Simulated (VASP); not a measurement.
# Co (P6_3/mmc) in VASP: single point with PBE

Aim: the single point of Co with PBE.

Everything below comes from runs of VASP 6.6.1. Logs are shortened: lines on timing, memory, paths and dates and some standing lists are left out, and cuts for length are marked.

## 1. The cell of the first run

It takes space group P6_3/mmc (No. 194, hexagonal). The conventional cell has a = 2.500 Å, b = 2.500 Å, c = 4.040 Å, α = 90.00°, β = 90.00°, γ = 120.00°. Co (site symmetry -6m2) has 12 Co at 2.48 to 2.50 Å within 3.3 Å.

## 2. Single point, PBE, collinear spin, antiferromagnetic start

The input, INCAR:

```
ALGO = Normal
EDIFF = 1E-6
ENCUT = 600
GGA = PE
GGA_COMPAT = False
ISIF = 2
ISMEAR = 1
ISPIN = 2
LASPH = True
LCHARG = False
LMAXMIX = 4
LORBIT = 11
LREAL = False
LWAVE = False
MAGMOM = 2.02 -2.02
NBANDS = 20
NELM = 200
PREC = Accurate
SIGMA = 0.1
```

The input, KPOINTS:

```
k-points
0
Gamma
  7 7 4
```

The input, POSCAR:

```
Co
1.0
    2.5000000000      0.0000000000      0.0000000000
   -1.2500000000      2.1650640000      0.0000000000
    0.0000000000      0.0000000000      4.0400000000
Co
2
Direct
    0.3333333000      0.6666667000      0.2500000000
    0.6666667000      0.3333333000      0.7500000000
```

Potentials or basis: VASP PAW PBE potentials, release 64 (Co).

Started as:

```sh
$ cat potpaw_PBE.64/Co/POTCAR > POTCAR
$ mpirun -np 1 vasp_std > vasp.out
```

OUTCAR:

```text
EDIFF = 1E-6
   ENCUT = 600
   GGA = PE
   ISIF = 2
   ISMEAR = 1
   ISPIN = 2
   LASPH = True
   LORBIT = 11
   LREAL = False
   NELM = 200
   PREC = Accurate

 ion  position               nearest neighbor table
   1  0.333  0.667  0.250-   2 2.48   2 2.48   2 2.48   2 2.48   2 2.48   2 2.48
   2  0.667  0.333  0.750-   1 2.48   1 2.48   1 2.48   1 2.48   1 2.48   1 2.48

  LATTYP: Found a hexagonal cell.
 ALAT       =     2.5000000000
 C/A-ratio  =     1.6160000000

  Lattice vectors:

 A1 = (   2.5000000000,   0.0000000000,   0.0000000000)
 A2 = (  -1.2500000000,   2.1650640000,   0.0000000000)
 A3 = (   0.0000000000,   0.0000000000,   4.0400000000)

Analysis of symmetry for initial positions (statically):
=====================================================================
 Subroutine PRICEL returns:
 Original cell was already a primitive cell.

 Routine SETGRP: Setting up the symmetry group for a
 hexagonal supercell.

 Subroutine GETGRP returns: Found 24 space group operations
 (whereof 12 operations were pure point group operations)
 out of a pool of 24 trial point group operations.

The static configuration has the point symmetry D_3d.
 The point group associated with its full space group is D_6h.

Analysis of symmetry for dynamics (positions and initial velocities):
=====================================================================
 Subroutine PRICEL returns:
 Original cell was already a primitive cell.

 Routine SETGRP: Setting up the symmetry group for a
 hexagonal supercell.

 Subroutine GETGRP returns: Found 24 space group operations
 (whereof 12 operations were pure point group operations)
 out of a pool of 24 trial point group operations.

The dynamic configuration has the point symmetry D_3d.
 The point group associated with its full space group is D_6h.

Analysis of structural, dynamic, and magnetic symmetry:
=====================================================================
 Subroutine PRICEL returns:
 Original cell was already a primitive cell.

 Routine SETGRP: Setting up the symmetry group for a
 hexagonal supercell.

 Subroutine GETGRP returns: Found 24 space group operations
 (whereof 12 operations were pure point group operations)
 out of a pool of 24 trial point group operations.

The overall configuration has the point symmetry D_3d.
 The point group associated with its full space group is D_6h.

[... 118 lines left out ...]
  volume/ion in A,a.u.               =      10.93        73.78
  Fermi-wavevector in a.u.,A,eV,Ry     =   1.534269  2.899349 32.027878  2.353983
  Thomas-Fermi vector in A             =   2.641221
   LORBIT       =     11    0 simple, 1 ext, 2 COOP (PROOUT), +10 PAW based schemes
   GGA     = PE    functional components
   LHFCALC =     F    Hartree Fock is set to
   AEXX    =    0.0000 exact exchange contribution
   IVDW    =     0    specifies the selected vdW correction
   LEPSILON=     F    determine dielectric tensor
   LRPA    =     F    only Hartree local field effects (RPA)
 spin polarized calculation
 Methfessel and Paxton  Order N= 1 SIGMA  =   0.10
  energy-cutoff  :      600.00
  volume of cell :       21.87
 maximum number of plane-waves:       756
 NGX is ok and might be reduce to    20

 number of electron      17.9999994 magnetization       0.0000000

 number of electron      17.9999994 magnetization      -0.0000000

 Free energy of the ion-electron system (eV)
  ---------------------------------------------------
  ext. energy  EPLUGINS =         0.00000000
  ---------------------------------------------------
  free energy    TOTEN  =       -13.60827704 eV

  energy without entropy =      -13.61079974  energy(sigma->0) =      -13.60911794

 E-fermi :  10.0675     XC(G=0): -13.3738

 val. band max:       10.0628723925   @ k =   0.4286   0.1429   0.0000
 cond. band min:      10.0796259951   @ k =   0.1429   0.1429   0.5000
 fundamental gap:      0.0167536025
 Fermi energy:        10.0675247288

 spin component 1

 k-point     1 :       0.0000    0.0000    0.0000
  band No.  band energies     occupation
      1       1.2718      1.00000
      2       5.4604      1.00000
      3       8.1428      1.00000
      4       8.1428      1.00000
      5       8.2488      1.00000
      6       8.8611      1.00000
[... 528 lines left out ...]
      6       8.0062      1.00000
[... 12 lines left out ...]
     19      35.3935      0.00000
     20      35.4713      0.00000
 Fermi energy:        10.0675247288

 spin component 2

 k-point     1 :       0.0000    0.0000    0.0000
  band No.  band energies     occupation
      1       1.2718      1.00000
      2       5.4604      1.00000
      3       8.1428      1.00000
      4       8.1428      1.00000
      5       8.2488      1.00000
      6       8.8611      1.00000
[... 541 lines left out ...]
     19      35.3935      0.00000
     20      35.4713      0.00000

------------------------ aborting loop because EDIFF is reached ----------------------------------------

  FORCE on cell =-STRESS in cart. coord.  units (eV):
  Direction    XX          YY          ZZ          XY          YZ          ZX
  --------------------------------------------------------------------------------------
  -------------------------------------------------------------------------------------
  Total       -1.4945355     -1.4945361     -1.6678400      0.0000000      0.0000000      0.0000000
  in kB     -109.5026668   -109.5027164   -122.2004661      0.0000000      0.0000000      0.0000000
  external PRESSURE =    -113.7352831 kB  Pullay stress =       0.0000000 kB

 VOLUME and BASIS-vectors are now :
 -----------------------------------------------------------------------------
  energy-cutoff  :      600.00
  volume of cell :       21.87
      direct lattice vectors                 reciprocal lattice vectors
     2.500000000  0.000000000  0.000000000     0.400000000  0.230940055  0.000000000
    -1.250000000  2.165064000  0.000000000     0.000000000  0.461880111  0.000000000
     0.000000000  0.000000000  4.040000000     0.000000000  0.000000000  0.247524752

 POSITION                                       TOTAL-FORCE (eV/Angst)
 -----------------------------------------------------------------------------------
     -0.00000      1.44338      1.01000        -0.000000      0.000000      0.000000
      1.25000      0.72169      3.03000         0.000000     -0.000000      0.000000
 -----------------------------------------------------------------------------------
    total drift:                               -0.000000      0.000000     -0.000003

  FREE ENERGIE OF THE ION-ELECTRON SYSTEM (eV)
  ---------------------------------------------------
  free  energy   TOTEN  =       -13.6082770426 eV

  energy  without entropy=      -13.6107997391  energy(sigma->0) =      -13.60911794

 total charge

# of ion       s       p       d       tot
------------------------------------------
    1        0.478   0.510   7.268   8.256
    2        0.478   0.510   7.268   8.256
--------------------------------------------------
tot          0.956   1.021  14.536  16.512

 magnetization (x)

# of ion       s       p       d       tot
------------------------------------------
    1        0.000   0.004   0.648   0.653
    2       -0.000  -0.004  -0.648  -0.653
--------------------------------------------------
tot          0.000   0.000   0.000   0.000
```

OSZICAR:

```text
N       E                     dE             d eps       ncg     rms          rms(c)
DAV:   1     0.873263371008E+02    0.87326E+02   -0.88300E+03  2048   0.135E+03
DAV:   2    -0.113877608779E+02   -0.98714E+02   -0.88832E+02  1956   0.226E+02
DAV:   3    -0.159526733072E+02   -0.45649E+01   -0.43713E+01  2204   0.584E+01
DAV:   4    -0.160221067321E+02   -0.69433E-01   -0.69380E-01  2364   0.632E+00
[... 12 lines left out ...]
DAV: 176    -0.136081863799E+02   -0.94314E-04   -0.67699E-05  2720   0.150E-01    0.140E-01
DAV: 177    -0.136082053784E+02   -0.18999E-04   -0.36680E-06  1672   0.337E-02    0.140E-01
DAV: 178    -0.136082919308E+02   -0.86552E-04   -0.46312E-05  2776   0.137E-01    0.144E-01
DAV: 179    -0.136082762323E+02    0.15698E-04   -0.30798E-06  1472   0.284E-02    0.142E-01
DAV: 180    -0.136082770426E+02   -0.81022E-06   -0.14598E-06   960   0.196E-02
   1 F= -.13608277E+02 E0= -.13609118E+02  d E =0.252270E-02  mag=    -0.0000
```

stdout:

```text
POSCAR found type information on POSCAR Co
 POSCAR found :  1 types and       2 ions
 scaLAPACK will be used
 LDA part: xc-table for (Slater+PW92), standard interpolation
 POSCAR, INCAR and KPOINTS ok, starting setup
 FFT: planning ... GRIDC
 FFT: planning ... GRID_SOFT
 FFT: planning ... GRID
 WAVECAR not read
 entering main loop
```

It took 5 min on 1 thread of Intel Xeon 8481C, shared host; peak memory 0.16 GiB.

Results:

* Free energy: -13.6083 eV
* Pressure: -11.4 GPa
* Band gap on the k mesh: zero (filled and empty bands overlap)
* Net moment: 0.00 μB per cell
* Site moments: Co +0.65, -0.65 μB
* Valence electrons inside the program's atomic spheres: Co 8.26

Levels at points of the mesh, in eV from the Fermi level:
Spin up:
| k point | band 6 | band 7 | band 8 | band 9 | band 10 | band 11 | band 12 | band 13 |
| --- | --- | --- | --- | --- | --- | --- | --- | --- |
| (0.00, 0.00, 0.00) | -1.21 | -1.21 | -1.18 | -1.18 | -0.05 | 0.16 | 0.16 | 6.80 |
| (0.00, 0.00, 0.50) | -2.01 | -1.65 | -1.65 | -0.45 | -0.45 | 0.03 | 0.03 | 15.15 |
Spin down:
| k point | band 6 | band 7 | band 8 | band 9 | band 10 | band 11 | band 12 | band 13 |
| --- | --- | --- | --- | --- | --- | --- | --- | --- |
| (0.00, 0.00, 0.00) | -1.21 | -1.21 | -1.18 | -1.18 | -0.05 | 0.16 | 0.16 | 6.80 |
| (0.00, 0.00, 0.50) | -2.01 | -1.65 | -1.65 | -0.45 | -0.45 | 0.03 | 0.03 | 15.15 |

Caveat: the k points lie up to 0.41 Å⁻¹ apart, too coarse for converged energies and pressures of a metal; the antiferromagnetic order is the one typed at the start, and another may lie lower.
